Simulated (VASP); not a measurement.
# ZrSeS (P3m1) in VASP: notebook

ZrSeS is run at these levels: LDA; tasks: single point.

All numbers are computed with VASP 6.6.1; they aren't measurements. Logs are shortened: lines on timing, memory, paths and dates and some standing lists are left out, and cuts for length are marked.

## 1. The cell of the first run

The structure is trigonal, space group P3m1 (No. 156). The conventional cell has a = 3.673 Å, b = 3.673 Å, c = 6.108 Å, α = 90.00°, β = 90.00°, γ = 120.00°. Zr (site symmetry 3m) has 3 S at 2.52 Å and 3 Se at 2.65 Å within 3.3 Å. Within 3.5 Å of Se (site symmetry 3m) lie 3 Zr at 2.65 Å. Within 3.3 Å of S (site symmetry 3m) lie 3 Zr at 2.52 Å.

## 2. Single point, LDA

File INCAR:

```
PREC = Accurate
ENCUT = 500
EDIFF = 1E-6
ISMEAR = 0
SIGMA = 0.01
LREAL = False
LASPH = True
NELM = 120
ALGO = Normal
ISIF = 2
LWAVE = False
LCHARG = False
GGA = CA
NBANDS = 19
GGA_COMPAT = False
```

File KPOINTS:

```
regular mesh
0
Gamma
  5 5 3
```

File POSCAR:

```
ZrSeS
1.0
    3.6734714177      0.0000000000      0.0000000000
   -1.8367357089      3.1813195200      0.0000000000
    0.0000000000      0.0000000000      6.1075440419
Zr Se S
1 1 1
Direct
    0.6666666667      0.3333333333      0.0125100000
    0.3333333333      0.6666666667      0.7533780000
    0.0000000000      0.0000000000      0.2341120000
```

Potentials or basis: VASP PAW LDA potentials, release 64 (Zr_sv, Se, S).

Started as:

```
$ cat potpaw_LDA.64/Zr_sv/POTCAR potpaw_LDA.64/Se/POTCAR potpaw_LDA.64/S/POTCAR > POTCAR
$ mpirun -np 1 vasp_std > vasp.out
```

OUTCAR:

```text
PREC = Accurate
   ENCUT = 500
   EDIFF = 1E-6
   ISMEAR = 0
   LREAL = False
   LASPH = True
   NELM = 120
   ISIF = 2
   GGA = CA

 ion  position               nearest neighbor table
   1  0.667  0.333  0.013-   3 2.52   3 2.52   3 2.52   2 2.65   2 2.65   2 2.65
   2  0.333  0.667  0.753-   1 2.65   1 2.65   1 2.65
   3  0.000  0.000  0.234-   1 2.52   1 2.52   1 2.52

  LATTYP: Found a hexagonal cell.
 ALAT       =     3.6734714177
 C/A-ratio  =     1.6626082927

  Lattice vectors:

 A1 = (   3.6734714177,   0.0000000000,   0.0000000000)
 A2 = (  -1.8367357089,   3.1813195200,   0.0000000000)
 A3 = (   0.0000000000,   0.0000000000,   6.1075440419)

Analysis of symmetry for initial positions (statically):
=====================================================================
 Subroutine PRICEL returns:
 Original cell was already a primitive cell.

 Routine SETGRP: Setting up the symmetry group for a
 hexagonal supercell.

 Subroutine GETGRP returns: Found  6 space group operations
 (whereof  6 operations were pure point group operations)
 out of a pool of 24 trial point group operations.

The static configuration has the point symmetry C_3v.

Analysis of symmetry for dynamics (positions and initial velocities):
=====================================================================
 Subroutine PRICEL returns:
 Original cell was already a primitive cell.

 Routine SETGRP: Setting up the symmetry group for a
 hexagonal supercell.

 Subroutine GETGRP returns: Found  6 space group operations
 (whereof  6 operations were pure point group operations)
 out of a pool of 24 trial point group operations.

The dynamic configuration has the point symmetry C_3v.

 Subroutine INISYM returns: Found  6 space group operations
 (whereof  6 operations are pure point group operations),
 and found     1 'primitive' translations

----------------------------------------------------------------------------------------

                                     Primitive cell

  volume of cell :      71.3757

  direct lattice vectors                    reciprocal lattice vectors
     3.673471418  0.000000000  0.000000000     0.272222072  0.157167489  0.000000000
    -1.836735709  3.181319520  0.000000000     0.000000000  0.314334978  0.000000000
     0.000000000  0.000000000  6.107544042     0.000000000  0.000000000  0.163731934

  length of vectors
     3.673471418  3.673471376  6.107544042     0.314334974  0.314334978  0.163731934

  position of ions in fractional coordinates (direct lattice)
     0.666666667  0.333333333  0.012510000
     0.333333333  0.666666667  0.753378000
     0.000000000  0.000000000  0.234112000

  ion indices of the primitive-cell ions
   primitive index   ion index
                 1           1
                 2           2
                 3           3

----------------------------------------------------------------------------------------

 KPOINTS: regular mesh

Automatic generation of k-mesh.
 Grid dimensions read from file:
 generate k-points for:    5    5    3

 Generating k-lattice:

  Cartesian coordinates                     Fractional coordinates (reciprocal lattice)
     0.054444414  0.031433498  0.000000000     0.200000000 -0.000000000  0.000000000
     0.000000000  0.062866996  0.000000000     0.000000000  0.200000000  0.000000000
     0.000000000  0.000000000  0.054577311     0.000000000  0.000000000  0.333333333

  Length of vectors
     0.062866995  0.062866996  0.054577311

  Shift w.r.t. Gamma in fractional coordinates (k-lattice)
     0.000000000  0.000000000  0.000000000

 Subroutine IBZKPT returns following result:
 ===========================================

 Found     12 irreducible k-points:

 Following reciprocal coordinates:
            Coordinates               Weight
  0.000000  0.000000  0.000000      1.000000
  0.200000  0.000000  0.000000      6.000000
  0.400000  0.000000  0.000000      6.000000
  0.200000  0.200000  0.000000      6.000000
  0.400000  0.200000  0.000000      6.000000
  0.000000  0.000000  0.333333      2.000000
  0.200000  0.000000  0.333333      6.000000
  0.000000  0.200000  0.333333      6.000000
  0.400000  0.000000  0.333333      6.000000
  0.000000  0.400000  0.333333      6.000000
  0.200000  0.200000  0.333333     12.000000
  0.400000  0.200000  0.333333     12.000000
   k-points           NKPTS =     12   k-points in BZ     NKDIM =     12   number of bands    NBANDS=     19
   number of dos      NEDOS =    301   number of ions     NIONS =      3
   total plane-waves  NPLWV =  37632
   dimension x,y,z NGX =    28 NGY =   28 NGZ =   48
   dimension x,y,z NGXF=    56 NGYF=   56 NGZF=   96
   ions per type =               1   1   1
   NGX,Y,Z   is equivalent  to a cutoff of  12.67, 12.67, 13.07 a.u.
   NGXF,Y,Z  is equivalent  to a cutoff of  25.34, 25.34, 26.13 a.u.
 SYSTEM =  unknown system
   PREC   = accura    normal or accurate (medium, high low for compatibility)
   ISTART =      0    job   : 0-new  1-cont  2-samecut
   ICHARG =      2    charge: 1-file 2-atom 10-const
   ISPIN  =      1    spin polarized calculation?
   LNONCOLLINEAR =      F non collinear calculations
   LSORBIT =      F    spin-orbit coupling
   LASPH  =      T    aspherical Exc in radial PAW
   ENCUT  =  500.0 eV  36.75 Ry    6.06 a.u.   6.70  6.70 11.14*2*pi/ulx,y,z
   NELM   =    120;   NELMIN=  2; NELMDL= -5     # of ELM steps
   EDIFF  = 0.1E-05   stopping-criterion for ELM
   LREAL  =      F    real-space projection
   EDIFFG = 0.1E-04   stopping-criterion for IOM
   NSW    =      0    number of steps for IOM
   IBRION =     -1    ionic relax: 0-MD 1-quasi-New 2-CG
   NFREE  =      0    steps in history (QN), initial steepest desc. (CG)
   ISIF   =      2    stress and relaxation
   ISYM   =      2    0-nonsym 1-usesym 2-fastsym
   POTIM  = 0.5000    time-step for ionic-motion
   TEBEG  =    0.0;   TEEND  =   0.0 temperature during run
   PSTRESS=    0.0 pullay stress
   NELECT =      24.0000    total number of electrons
   NUPDOWN=      -1.0000    fix difference up-down
   EMIN   =  10.00;   EMAX   =-10.00  energy-range for DOS
   EFERMI =   0.00;   METHOD = LEGACY
   ISMEAR =     0;   SIGMA  =   0.01  broadening in eV -4-tet -1-fermi 0-gaus
   EFERMI_NEDOS =   21; number of points for ismear=-14 and -15
   IALGO  =     38    algorithm
   IMIX   =      4    mixing-type and parameters
     AMIX     =   0.40;   BMIX     =  1.00
     AMIX_MAG =   1.60;   BMIX_MAG =  1.00
  volume/ion in A,a.u.               =      23.79       160.56
  Fermi-wavevector in a.u.,A,eV,Ry     =   1.138400  2.151265 17.632546  1.295956
  Thomas-Fermi vector in A             =   2.275105
   LORBIT       =      0    0 simple, 1 ext, 2 COOP (PROOUT), +10 PAW based schemes
   GGA     = CA    functional components
   LHFCALC =     F    Hartree Fock is set to
   AEXX    =    0.0000 exact exchange contribution
   IVDW    =     0    specifies the selected vdW correction
   LEPSILON=     F    determine dielectric tensor
   LRPA    =     F    only Hartree local field effects (RPA)
 non-spin polarized calculation
 Gauss-broadening in eV      SIGMA  =   0.01
  energy-cutoff  :      500.00
  volume of cell :       71.38
 maximum number of plane-waves:      1834
 NGX is ok and might be reduce to    28
   NGX = 13   NGY = 13   NGZ = 23

 number of electron      23.9999999 magnetization

 Free energy of the ion-electron system (eV)
  ---------------------------------------------------
  ext. energy  EPLUGINS =         0.00000000
  ---------------------------------------------------
  free energy    TOTEN  =       -22.44422373 eV

  energy without entropy =      -22.44422373  energy(sigma->0) =      -22.44422373

 E-fermi :   4.6238     XC(G=0):  -9.8776

 val. band max:        4.5714821505   @ k =   0.0000   0.0000   0.0000
 cond. band min:       5.1249815909   @ k =   0.0000   0.4000   0.3333
 fundamental gap:      0.5534994404
 Fermi energy:         4.6237515490

 k-point     1 :       0.0000    0.0000    0.0000
  band No.  band energies     occupation
      1     -44.3233      2.00000
      2     -22.5854      2.00000
      3     -22.4256      2.00000
      4     -22.4256      2.00000
      5      -8.6434      2.00000
      6      -7.1949      2.00000
[... 11 lines left out ...]
     18       9.5728      0.00000
     19      10.0767      0.00000

 k-point     2 :       0.2000    0.0000    0.0000
  band No.  band energies     occupation
      1     -44.3163      2.00000
      2     -22.5637      2.00000
      3     -22.5235      2.00000
      4     -22.4464      2.00000
      5      -8.2430      2.00000
      6      -7.2655      2.00000
[... 11 lines left out ...]
     18      11.1862      0.00000
     19      12.0410      0.00000

 k-point     3 :       0.4000    0.0000    0.0000
  band No.  band energies     occupation
      1     -44.3050      2.00000
      2     -22.6795      2.00000
      3     -22.5256      2.00000
      4     -22.4799      2.00000
      5      -7.6340      2.00000
      6      -7.2342      2.00000
[... 11 lines left out ...]
     18      11.2713      0.00000
     19      11.8827      0.00000

 k-point     4 :       0.2000    0.2000    0.0000
  band No.  band energies     occupation
      1     -44.3071      2.00000
      2     -22.6239      2.00000
      3     -22.5350      2.00000
      4     -22.4987      2.00000
      5      -7.6668      2.00000
      6      -7.3406      2.00000
[... 11 lines left out ...]
     18      12.0933      0.00000
     19      13.0029      0.00000

 k-point     5 :       0.4000    0.2000    0.0000
  band No.  band energies     occupation
      1     -44.3014      2.00000
      2     -22.6703      2.00000
      3     -22.5477      2.00000
      4     -22.5148      2.00000
      5      -7.4372      2.00000
      6      -7.2015      2.00000
[... 11 lines left out ...]
     18      11.7409      0.00000
     19      12.6246      0.00000

 k-point     6 :       0.0000    0.0000    0.3333
  band No.  band energies     occupation
      1     -44.3233      2.00000
      2     -22.5857      2.00000
      3     -22.4256      2.00000
      4     -22.4256      2.00000
      5      -8.4932      2.00000
      6      -7.4325      2.00000
[... 11 lines left out ...]
     18      10.1059      0.00000
     19      11.0569      0.00000

 k-point     7 :       0.2000    0.0000    0.3333
  band No.  band energies     occupation
      1     -44.3163      2.00000
      2     -22.5640      2.00000
      3     -22.5234      2.00000
      4     -22.4464      2.00000
      5      -8.0938      2.00000
      6      -7.4624      2.00000
[... 11 lines left out ...]
     18      11.7049      0.00000
     19      12.3063      0.00000

 k-point     8 :       0.0000    0.2000    0.3333
  band No.  band energies     occupation
      1     -44.3163      2.00000
      2     -22.5639      2.00000
      3     -22.5234      2.00000
      4     -22.4464      2.00000
      5      -8.1197      2.00000
      6      -7.4268      2.00000
[... 11 lines left out ...]
     18      11.4477      0.00000
     19      12.2941      0.00000

 k-point     9 :       0.4000    0.0000    0.3333
  band No.  band energies     occupation
      1     -44.3050      2.00000
      2     -22.6794      2.00000
      3     -22.5257      2.00000
      4     -22.4799      2.00000
      5      -7.6187      2.00000
      6      -7.2493      2.00000
[... 11 lines left out ...]
     18      10.6031      0.00000
     19      11.8295      0.00000

 k-point    10 :       0.0000    0.4000    0.3333
  band No.  band energies     occupation
      1     -44.3050      2.00000
      2     -22.6794      2.00000
      3     -22.5257      2.00000
      4     -22.4799      2.00000
      5      -7.7001      2.00000
      6      -7.1467      2.00000
[... 11 lines left out ...]
     18      10.3578      0.00000
     19      11.0984      0.00000

 k-point    11 :       0.2000    0.2000    0.3333
  band No.  band energies     occupation
      1     -44.3071      2.00000
      2     -22.6238      2.00000
      3     -22.5351      2.00000
      4     -22.4987      2.00000
      5      -7.5873      2.00000
      6      -7.4230      2.00000
[... 11 lines left out ...]
     18      12.1480      0.00000
     19      12.7836      0.00000

 k-point    12 :       0.4000    0.2000    0.3333
  band No.  band energies     occupation
      1     -44.3014      2.00000
      2     -22.6703      2.00000
      3     -22.5477      2.00000
      4     -22.5150      2.00000
      5      -7.4769      2.00000
      6      -7.1588      2.00000
[... 11 lines left out ...]
     18      11.4219      0.00000
     19      12.3228      0.00000

------------------------ aborting loop because EDIFF is reached ----------------------------------------

  FORCE on cell =-STRESS in cart. coord.  units (eV):
  Direction    XX          YY          ZZ          XY          YZ          ZX
  --------------------------------------------------------------------------------------
  -------------------------------------------------------------------------------------
  Total        0.4827222      0.4827222      0.5726328     -0.0000000      0.0000000      0.0000000
  in kB       10.8357083     10.8357080     12.8539388     -0.0000000      0.0000000      0.0000000
  external PRESSURE =      11.5084517 kB  Pullay stress =       0.0000000 kB

 VOLUME and BASIS-vectors are now :
 -----------------------------------------------------------------------------
  energy-cutoff  :      500.00
  volume of cell :       71.38
      direct lattice vectors                 reciprocal lattice vectors
     3.673471418  0.000000000  0.000000000     0.272222072  0.157167489  0.000000000
    -1.836735709  3.181319520  0.000000000     0.000000000  0.314334978  0.000000000
     0.000000000  0.000000000  6.107544042     0.000000000  0.000000000  0.163731934

 POSITION                                       TOTAL-FORCE (eV/Angst)
 -----------------------------------------------------------------------------------
      1.83674      1.06044      0.07641         0.000000      0.000000      0.086919
     -0.00000      2.12088      4.60129        -0.000000      0.000000     -0.468540
      0.00000      0.00000      1.42985         0.000000     -0.000000      0.381621
 -----------------------------------------------------------------------------------
    total drift:                               -0.000000      0.000000      0.000563

  FREE ENERGIE OF THE ION-ELECTRON SYSTEM (eV)
  ---------------------------------------------------
  free  energy   TOTEN  =       -22.4442237326 eV

  energy  without entropy=      -22.4442237326  energy(sigma->0) =      -22.44422373
```

Run time: 6.1 s. Hardware: 1 thread of Intel Xeon 6975P-C (Granite Rapids), shared host; peak memory 0.16 GiB.

What came out:

```yaml
Free_energy: -22.4442 eV
Pressure: 1.2 GPa
Largest_force: 0.469 eV/Å
Band_gap_on_the_k_mesh: 0.55 eV, indirect (least direct gap 1.12 eV)
```

Forces in eV/Å, atoms in the order of the input:
```
Zr   0.000  0.000  0.087
Se   0.000  0.000 -0.469
S    0.000  0.000  0.382
```

Stress tensor (GPa, compression positive):
```
1.08 0.00 0.00
0.00 1.08 0.00
0.00 0.00 1.29
```

A k mesh can miss the band edges.

## 3. Single point, LDA

This run uses another cell than the first one, of 24.30 Å³/atom, 1.021 times its volume.

File INCAR:

```
SYSTEM = ZrSeS
PREC = Accurate ; ENCUT = 500
EDIFF = 1E-6 ; ISMEAR = 0
SIGMA = 0.01 ; LREAL = .False.
LASPH = .True. ; NELM = 120
ALGO = Normal ; ISIF = 2
LWAVE = .False. ; LCHARG = .False.
NBANDS = 19 ; GGA_COMPAT = .False.
```

File KPOINTS:

```
Automatic mesh
0
Gamma
  5 5 3
  0 0 0
```

File POSCAR:

```
ZrSeS
1.0
    3.6993417871      0.0000000000      0.0000000000
   -1.8496708936      3.2037239168      0.0000000000
    0.0000000000      0.0000000000      6.1505563326
Zr Se S
1 1 1
Direct
    0.6666666667      0.3333333333      0.0125100000
    0.3333333333      0.6666666667      0.7533780000
    0.0000000000      0.0000000000      0.2341120000
```

Potentials or basis: VASP PAW LDA potentials, release 64 (Zr_sv, Se, S).

Started as:

```
$ cat potpaw_LDA.64/Zr_sv/POTCAR potpaw_LDA.64/Se/POTCAR potpaw_LDA.64/S/POTCAR > POTCAR
$ mpirun -np 1 vasp_std > vasp.out
```

Run time: 6.1 s. Hardware: 1 thread of Intel Xeon 6975P-C (Granite Rapids), shared host; peak memory 0.16 GiB.

Results (log left out):

```yaml
Free_energy: -22.4462 eV
Pressure: -0.8 GPa
Largest_force: 0.210 eV/Å
Band_gap_on_the_k_mesh: 0.58 eV, indirect (least direct gap 1.13 eV)
```

Forces on the atoms (eV/Å):
```
Zr   0.000  0.000  0.080
Se   0.000  0.000 -0.210
S    0.000  0.000  0.129
```

Stress tensor (GPa, compression positive):
```
-0.96  0.00  0.00
 0.00 -0.96  0.00
 0.00  0.00 -0.43
```

Levels at points of the mesh, in eV from the valence-band top:
| k point | band 10 | band 11 | band 12 | band 13 | band 14 | band 15 |
| --- | --- | --- | --- | --- | --- | --- |
| (0.00, 0.00, 0.00) | -0.25 | 0.00 | 0.00 | 1.13 | 1.13 | 1.86 |
